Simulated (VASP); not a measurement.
# LiF (Fm-3m) in VASP: a series of runs

LiF is run at these levels: LDA; tasks: elastic constants.

Everything below comes from runs of VASP 6.6.1. Logs are shortened: lines on timing, memory, paths and dates and some standing lists are left out, and cuts for length are marked.

### Step 1. The cell of the first run

The structure is cubic, space group Fm-3m (No. 225). The conventional cell has a = 3.855 Å, b = 3.855 Å, c = 3.855 Å, α = 90.00°, β = 90.00°, γ = 90.00°. Within 2.6 Å of Li (site symmetry m-3m) lie 6 F at 1.93 Å. F (site symmetry m-3m) has 6 Li at 1.93 Å within 2.6 Å.

### Step 2. Elastic constants, LDA

Contents of INCAR:

```
SYSTEM = LiF
PREC = Accurate
ENCUT = 600
EDIFF = 1E-8
ISMEAR = 0
SIGMA = 0.01
LREAL = .FALSE.
LASPH = .TRUE.
NELM = 100
ALGO = Normal
ISIF = 3
LWAVE = .FALSE.
LCHARG = .FALSE.
GGA = CA
NBANDS = 12
IBRION = 6
NFREE = 2
POTIM = 0.015
NSW = 1
```

Contents of KPOINTS:

```
Automatic mesh
0
G
  10 10 10
  0 0 0
```

Contents of POSCAR:

```
LiF
1.0
    0.0000000000      1.9274425413      1.9274425413
    1.9274425413      0.0000000000      1.9274425413
    1.9274425413      1.9274425413      0.0000000000
Li F
1 1
Direct
    0.0000000000      0.0000000000      0.0000000000
    0.5000000000      0.5000000000      0.5000000000
```

Potentials or basis: VASP PAW LDA potentials, release 64 (Li_sv, F).

Started as:

```sh
> cat potpaw_LDA.64/Li_sv/POTCAR potpaw_LDA.64/F/POTCAR > POTCAR
> mpirun -np 1 vasp_std > vasp.out
```

OUTCAR:

```text
SYSTEM = LiF
   PREC = Accurate
   ENCUT = 600
   EDIFF = 1E-8
   ISMEAR = 0
   LREAL = .FALSE.
   LASPH = .TRUE.
   NELM = 100
   ISIF = 3
   GGA = CA
   IBRION = 6
   NFREE = 2
   POTIM = 0.015
   NSW = 1

 ion  position               nearest neighbor table
   1  0.000  0.000  0.000-   2 1.93   2 1.93   2 1.93   2 1.93   2 1.93   2 1.93
   2  0.500  0.500  0.500-   1 1.93   1 1.93   1 1.93   1 1.93   1 1.93   1 1.93

  LATTYP: Found a face centered cubic cell.
 ALAT       =     3.8548850826

  Lattice vectors:

 A1 = (   0.0000000000,   1.9274425413,   1.9274425413)
 A2 = (   1.9274425413,   0.0000000000,   1.9274425413)
 A3 = (   1.9274425413,   1.9274425413,   0.0000000000)

Analysis of symmetry for initial positions (statically):
=====================================================================
 Subroutine PRICEL returns:
 Original cell was already a primitive cell.

 Routine SETGRP: Setting up the symmetry group for a
 face centered cubic supercell.

 Subroutine GETGRP returns: Found 48 space group operations
 (whereof 48 operations were pure point group operations)
 out of a pool of 48 trial point group operations.

The static configuration has the point symmetry O_h .

Analysis of symmetry for dynamics (positions and initial velocities):
=====================================================================
 Subroutine PRICEL returns:
 Original cell was already a primitive cell.

 Routine SETGRP: Setting up the symmetry group for a
 face centered cubic supercell.

 Subroutine GETGRP returns: Found 48 space group operations
 (whereof 48 operations were pure point group operations)
 out of a pool of 48 trial point group operations.

The dynamic configuration has the point symmetry O_h .

 Subroutine INISYM returns: Found 48 space group operations
 (whereof 48 operations are pure point group operations),
 and found     1 'primitive' translations

----------------------------------------------------------------------------------------

                                     Primitive cell

  volume of cell :      14.3210

  direct lattice vectors                    reciprocal lattice vectors
     0.000000000  1.927442541  1.927442541    -0.259411105  0.259411105  0.259411105
     1.927442541  0.000000000  1.927442541     0.259411105 -0.259411105  0.259411105
     1.927442541  1.927442541  0.000000000     0.259411105  0.259411105 -0.259411105

  length of vectors
     2.725815383  2.725815383  2.725815383     0.449313214  0.449313214  0.449313214

  position of ions in fractional coordinates (direct lattice)
     0.000000000  0.000000000  0.000000000
     0.500000000  0.500000000  0.500000000

  ion indices of the primitive-cell ions
   primitive index   ion index
                 1           1
                 2           2

----------------------------------------------------------------------------------------

 KPOINTS: Automatic mesh

Automatic generation of k-mesh.
 Grid dimensions read from file:
 generate k-points for:   10   10   10

 Generating k-lattice:

  Cartesian coordinates                     Fractional coordinates (reciprocal lattice)
    -0.025941111  0.025941111  0.025941111     0.100000000  0.000000000  0.000000000
[... 107 lines left out ...]
  free energy    TOTEN  =       -10.49391042 eV

  energy without entropy =      -10.49391042  energy(sigma->0) =      -10.49391042

------------------------ aborting loop because EDIFF is reached ----------------------------------------

  FORCE on cell =-STRESS in cart. coord.  units (eV):
  Direction    XX          YY          ZZ          XY          YZ          ZX
  --------------------------------------------------------------------------------------
  -------------------------------------------------------------------------------------
  Total        0.2999207      0.2999207      0.2999207      0.0000000     -0.0000000     -0.0000000
  in kB       33.5538761     33.5538761     33.5538761      0.0000000     -0.0000000     -0.0000000
  external PRESSURE =      33.5538761 kB  Pullay stress =       0.0000000 kB
[... 89 lines left out ...]
  FREE ENERGIE OF THE ION-ELECTRON SYSTEM (eV)
  ---------------------------------------------------
  free  energy   TOTEN  =       -10.4873774952 eV

  energy  without entropy=      -10.4873774952  energy(sigma->0) =      -10.48737750

[... ionic steps 4 to 14 ...]

--------------------------------------- Ionic step       15  -------------------------------------------

 number of electron      10.0000001 magnetization

------------------------ aborting loop because EDIFF is reached ----------------------------------------
[... 67 lines left out ...]
--------------------------------------- Ionic step       17  -------------------------------------------

 number of electron      10.0000003 magnetization

 Free energy of the ion-electron system (eV)
  ---------------------------------------------------
  ext. energy  EPLUGINS =         0.00000000
  ---------------------------------------------------
  free energy    TOTEN  =       -10.49360412 eV

  energy without entropy =      -10.49360412  energy(sigma->0) =      -10.49360412

 E-fermi :  -0.1611     XC(G=0): -11.3423

 val. band max:       -0.4154711361   @ k =   0.0000   0.0000   0.0000
 cond. band min:       9.7040093700   @ k =   0.0000   0.0000   0.0000
 fundamental gap:     10.1194805061
 Fermi energy:        -0.1611306280

 k-point     1 :       0.0000    0.0000    0.0000
  band No.  band energies     occupation
      1     -39.9496      2.00000
      2     -20.3728      2.00000
      3      -0.4160      2.00000
      4      -0.4155      2.00000
      5      -0.4155      2.00000
      6       9.7040      0.00000
      7      24.6750      0.00000
      8      24.6750      0.00000
      9      24.7774      0.00000
     10      24.8011      0.00000
     11      24.9014      0.00000
     12      24.9014      0.00000
[... 331 lines left out ...]
 k-point    24 :       0.4000    0.3000    0.0000
  band No.  band energies     occupation
      1     -39.8264      2.00000
      2     -19.6736      2.00000
      3      -3.2502      2.00000
      4      -1.5091      2.00000
      5      -1.3696      2.00000
      6      13.6067      0.00000
      7      16.7298      0.00000
      8      19.1689      0.00000
      9      20.7411      0.00000
     10      21.8529      0.00000
     11      36.2896      0.00000
     12      36.5121      0.00000

 [... further k-points ...]
[... 5 lines left out ...]
  --------------------------------------------------------------------------------------
  -------------------------------------------------------------------------------------
  Total        0.3047092      0.2997133      0.2997133      0.0000000     -0.0000000      0.0000000
  in kB       34.0895907     33.5306687     33.5306687      0.0000000     -0.0000000      0.0000000
  external PRESSURE =      33.7169760 kB  Pullay stress =       0.0000000 kB
[... 17 lines left out ...]
  FREE ENERGIE OF THE ION-ELECTRON SYSTEM (eV)
  ---------------------------------------------------
  free  energy   TOTEN  =       -10.4936041215 eV

  energy  without entropy=      -10.4936041215  energy(sigma->0) =      -10.49360412

 INTERNAL STRAIN TENSORS FROM STRAINED CELLS
 ============================================

 INTERNAL STRAIN TENSOR FOR ION    1 for displacements in x,y,z  (eV/Angst):
          X           Y           Z          XY          YZ          ZX
  --------------------------------------------------------------------------------
  x     0.00000     0.00000    -0.00000     0.00000     0.00000    -0.00000
  y     0.00000     0.00000     0.00000    -0.00000     0.00000     0.00000
  z    -0.00000    -0.00000     0.00000     0.00000    -0.00000    -0.00000

 INTERNAL STRAIN TENSORS FROM DISPLACED ATOMS
 ============================================

 INTERNAL STRAIN TENSOR FOR ION    1 for displacements in x,y,z  (eV/Angst):
          X           Y           Z          XY          YZ          ZX
  --------------------------------------------------------------------------------
  x     0.00000     0.00000     0.00000     0.00000     0.00000     0.00000
  y     0.00000     0.00000     0.00000     0.00000     0.00000     0.00000
  z     0.00000     0.00000     0.00000     0.00000     0.00000     0.00000

 INTERNAL STRAIN TENSOR FOR ION    2 for displacements in x,y,z  (eV/Angst):
          X           Y           Z          XY          YZ          ZX
  --------------------------------------------------------------------------------
  x     0.00000     0.00000     0.00000     0.00000     0.00000     0.00000
  y     0.00000     0.00000     0.00000     0.00000     0.00000     0.00000
  z     0.00000     0.00000     0.00000     0.00000     0.00000     0.00000

 Eigenvectors and eigenvalues of the dynamical matrix
 ----------------------------------------------------

   1 f  =   11.407734 THz    71.676907 2PiTHz  380.521051 cm-1    47.178576 meV
             X         Y         Z           dx          dy          dz
      0.000000  0.000000  0.000000    -0.639250    0.567295    0.000000
      1.927443  1.927443  1.927443     0.388311   -0.344602    0.000000
[... 21 lines left out ...]
   6 f/i=    0.000052 THz     0.000326 2PiTHz    0.001731 cm-1     0.000215 meV
             X         Y         Z           dx          dy          dz
      0.000000  0.000000  0.000000    -0.080196   -0.148767    0.490890
      1.927443  1.927443  1.927443    -0.132022   -0.244905    0.808118

--------------------------------------------------------------------------------------------------------

 ELASTIC MODULI CONTR FROM IONIC RELAXATION (kBar)
 Direction    XX          YY          ZZ          XY          YZ          ZX
 --------------------------------------------------------------------------------
 XX           0.0000      0.0000      0.0000      0.0000      0.0000      0.0000
 YY           0.0000      0.0000      0.0000      0.0000      0.0000      0.0000
 ZZ           0.0000      0.0000      0.0000      0.0000      0.0000      0.0000
 XY           0.0000      0.0000      0.0000      0.0000      0.0000      0.0000
 YZ           0.0000      0.0000      0.0000      0.0000      0.0000      0.0000
 ZX           0.0000      0.0000      0.0000      0.0000      0.0000      0.0000
 --------------------------------------------------------------------------------

 TOTAL ELASTIC MODULI (kBar)
 Direction    XX          YY          ZZ          XY          YZ          ZX
 --------------------------------------------------------------------------------
 XX        1871.8676    513.4437    513.4437     -0.0000     -0.0000      0.0000
 YY         513.4437   1871.8676    513.4437      0.0000      0.0000      0.0000
 ZZ         513.4437    513.4437   1871.8676      0.0000      0.0000     -0.0000
 XY          -0.0000      0.0000      0.0000    716.7624      0.0000      0.0000
 YZ          -0.0000      0.0000      0.0000      0.0000    716.7624      0.0000
 ZX           0.0000      0.0000     -0.0000      0.0000      0.0000    716.7624
 --------------------------------------------------------------------------------
```

Wall time 6.1 min (1 thread of Intel Xeon 8259CL, shared host); peak memory 0.22 GiB.

What came out:

* Elastic constants C11, C12, C44: 191, 55, 72 GPa
* Voigt bulk modulus: 100 GPa
* Highest phonon frequency at Γ, LO-TO splitting left out: 381 cm⁻¹

Phonon frequencies in cm⁻¹ (negative: imaginary):
| q point | frequencies |
| --- | --- |
| (0.000, 0.000, 0.000) | 0 0 0 381 381 381 |

Elastic tensor in Voigt notation (GPa, in the Cartesian axes of the cell as first typed):
```
191  55  55   0   0   0
 55 191  55   0   0   0
 55  55 191   0   0   0
  0   0   0  72   0   0
  0   0   0   0  72   0
  0   0   0   0   0  72
```

Clamped-ion elastic tensor (GPa):
```
191  55  55   0   0   0
 55 191  55   0   0   0
 55  55 191   0   0   0
  0   0   0  72   0   0
  0   0   0   0  72   0
  0   0   0   0   0  72
```

Note on the elastic constants: the cell is under a pressure of 3.4 GPa, the mean of the first three numbers on OUTCAR's first "in kB" line. By convention, VASP's IBRION = 6 tables give the curvature of the energy in logarithmic strain, while the moduli and stability follow from the slopes of stress against strain. In a stressed cell the two differ by the pressure in the nine constants of the upper-left block (C11, C12, …, C33). So 3.4 GPa was added to those nine, and the others, such as C44, are unchanged. That makes C11 191 GPa in place of 187, and the Voigt bulk modulus 100 GPa in place of 97. The table in the OUTCAR excerpt is as VASP printed it.

Caveat: the cell is under stress, which shifts elastic constants; the cutoff is under 1.25 times the usual one of these potentials, so pressure, stress and relaxed cells hold a basis-set (Pulay) error.

### Step 3. Elastic constants, LDA

This run uses another cell than the first one, of 7.30 Å³/atom.

Contents of INCAR:

```
SYSTEM = LiF
  PREC = Accurate
  ENCUT = 600
  EDIFF = 1E-8
  ISMEAR = 0
  SIGMA = 0.01
  LREAL = .FALSE.
  LASPH = .TRUE.
  NELM = 80
  ALGO = Normal
  ISIF = 3
  LWAVE = .FALSE.
  LCHARG = .FALSE.
  NBANDS = 12
  IBRION = 6
  NFREE = 2
  POTIM = 0.015
  NSW = 1
```

KPOINTS is that of step 2.

Contents of POSCAR:

```
LiF
1.0
    0.0000000000      1.9402809222      1.9402809222
    1.9402809222      0.0000000000      1.9402809222
    1.9402809222      1.9402809222      0.0000000000
Li F
1 1
Direct
    0.0000000000      0.0000000000      0.0000000000
    0.5000000000      0.5000000000      0.5000000000
```

Potentials or basis: VASP PAW LDA potentials, release 64 (Li_sv, F).

Started as:

```sh
> cat potpaw_LDA.64/Li_sv/POTCAR potpaw_LDA.64/F/POTCAR > POTCAR
> mpirun -np 1 vasp_std > vasp.out
```

It took 6.7 min on 1 thread of Intel Xeon 8259CL, shared host; peak memory 0.22 GiB.

Results (log left out):

```yaml
Elastic_constants_C11_C12_C44: 173, 51, 70 GPa
Voigt_bulk_modulus: 92 GPa
Highest_phonon_frequency_at_Γ_LO-TO_splitting_left_out: 363 cm⁻¹
```

Phonon frequencies in cm⁻¹ (negative: imaginary):
| q point | frequencies |
| --- | --- |
| (0.000, 0.000, 0.000) | 0 0 0 363 363 363 |

Elastic tensor in Voigt notation (GPa, in the Cartesian axes of the cell as first typed):
```
173  51  51   0   0   0
 51 173  51   0   0   0
 51  51 173   0   0   0
  0   0   0  70   0   0
  0   0   0   0  70   0
  0   0   0   0   0  70
```

Clamped-ion elastic tensor (GPa):
```
173  51  51   0   0   0
 51 173  51   0   0   0
 51  51 173   0   0   0
  0   0   0  70   0   0
  0   0   0   0  70   0
  0   0   0   0   0  70
```

Note on the elastic constants: here the cell is under a pressure of 1.4 GPa, so 1.4 GPa was added to the nine constants of the upper-left block (C11, C12, …, C33). That makes C11 173 GPa in place of 172, and the Voigt bulk modulus 92 GPa in place of 91.

Caveat: the cell is under stress, which shifts elastic constants; the cutoff is under 1.25 times the usual one of these potentials, so pressure, stress and relaxed cells hold a basis-set (Pulay) error.

### Step 4. Elastic constants, LDA

This run uses another cell than the first one, of 7.38 Å³/atom.

Contents of INCAR:

```
SYSTEM = LiF
PREC = Accurate ; ENCUT = 600
EDIFF = 1E-8 ; ISMEAR = 0
SIGMA = 0.01 ; LREAL = .False.
LASPH = .True. ; NELM = 100
ALGO = Normal ; ISIF = 3
LWAVE = .False. ; LCHARG = .False.
NBANDS = 12 ; IBRION = 6
NFREE = 2 ; POTIM = 0.015
NSW = 1
```

Contents of KPOINTS:

```
Automatic mesh
0
Gamma
  10 10 10
  0 0 0
```

Contents of POSCAR:

```
LiF
1.0
    0.0000000000      1.9472014639      1.9472014639
    1.9472014639      0.0000000000      1.9472014639
    1.9472014639      1.9472014639      0.0000000000
Li F
1 1
Direct
    0.0000000000      0.0000000000      0.0000000000
    0.5000000000      0.5000000000      0.5000000000
```

Started as:

```sh
> cat potpaw_LDA.64/Li_sv/POTCAR potpaw_LDA.64/F/POTCAR > POTCAR
> mpirun -np 1 vasp_std > vasp.out
```

Run time: 6.7 min. Hardware: 1 thread of Intel Xeon 8259CL, shared host; peak memory 0.22 GiB.

Results (log left out):

```
Elastic constants C11, C12, C44                         : 164, 50, 69 GPa
Voigt bulk modulus                                      : 88 GPa
Highest phonon frequency at Γ, LO-TO splitting left out : 354 cm⁻¹
```

Phonon frequencies in cm⁻¹ (negative: imaginary):
```
              q point        frequencies
(0.000, 0.000, 0.000)  0 0 0 354 354 354
```

Elastic tensor in Voigt notation (GPa, in the Cartesian axes of the cell as first typed):
```
164  50  50   0   0   0
 50 164  50   0   0   0
 50  50 164   0   0   0
  0   0   0  69   0   0
  0   0   0   0  69   0
  0   0   0   0   0  69
```

Clamped-ion elastic tensor (GPa):
```
164  50  50   0   0   0
 50 164  50   0   0   0
 50  50 164   0   0   0
  0   0   0  69   0   0
  0   0   0   0  69   0
  0   0   0   0   0  69
```

Note on the elastic constants: here the cell is under a pressure of 0.40 GPa, so 0.40 GPa was added to the nine constants of the upper-left block (C11, C12, …, C33).

Caveat: the cutoff is under 1.25 times the usual one of these potentials, so pressure, stress and relaxed cells hold a basis-set (Pulay) error.

### Step 5. Elastic constants, LDA

This run uses another cell than the first one, of 7.47 Å³/atom.

Contents of INCAR:

```
PREC = Accurate ; ENCUT = 600
EDIFF = 1E-8 ; ISMEAR = 0
SIGMA = 0.01 ; LREAL = F
LASPH = T ; NELM = 100
ALGO = Normal ; ISIF = 3
LWAVE = F ; LCHARG = F
IBRION = 6 ; NFREE = 2
POTIM = 0.015 ; NSW = 1
```

Contents of KPOINTS:

```
regular mesh
0
Gamma
  10 10 10
```

Contents of POSCAR:

```
LiF
1.0
    0.0000000000      1.9544663793      1.9544663793
    1.9544663793      0.0000000000      1.9544663793
    1.9544663793      1.9544663793      0.0000000000
Li F
1 1
Direct
    0.0000000000      0.0000000000      0.0000000000
    0.5000000000      0.5000000000      0.5000000000
```

Started as:

```sh
> cat potpaw_LDA.64/Li_sv/POTCAR potpaw_LDA.64/F/POTCAR > POTCAR
> mpirun -np 1 vasp_std > vasp.out
```

Wall time 5.1 min (1 thread of Intel Xeon 8259CL, shared host); peak memory 0.2 GiB.

It converged, with:

```yaml
Elastic_constants_C11_C12_C44: 156, 48, 68 GPa
Voigt_bulk_modulus: 84 GPa
Highest_phonon_frequency_at_Γ_LO-TO_splitting_left_out: 344 cm⁻¹
```

Phonon frequencies in cm⁻¹ (negative: imaginary):
| q point | frequencies |
| --- | --- |
| (0.000, 0.000, 0.000) | 0 0 0 344 344 344 |

Elastic tensor in Voigt notation (GPa, in the Cartesian axes of the cell as first typed):
```
156  48  48   0   0   0
 48 156  48   0   0   0
 48  48 156   0   0   0
  0   0   0  68   0   0
  0   0   0   0  68   0
  0   0   0   0   0  68
```

Clamped-ion elastic tensor (GPa):
```
156  48  48   0   0   0
 48 156  48   0   0   0
 48  48 156   0   0   0
  0   0   0  68   0   0
  0   0   0   0  68   0
  0   0   0   0   0  68
```

Caveat: the cutoff is under 1.25 times the usual one of these potentials, so pressure, stress and relaxed cells hold a basis-set (Pulay) error.
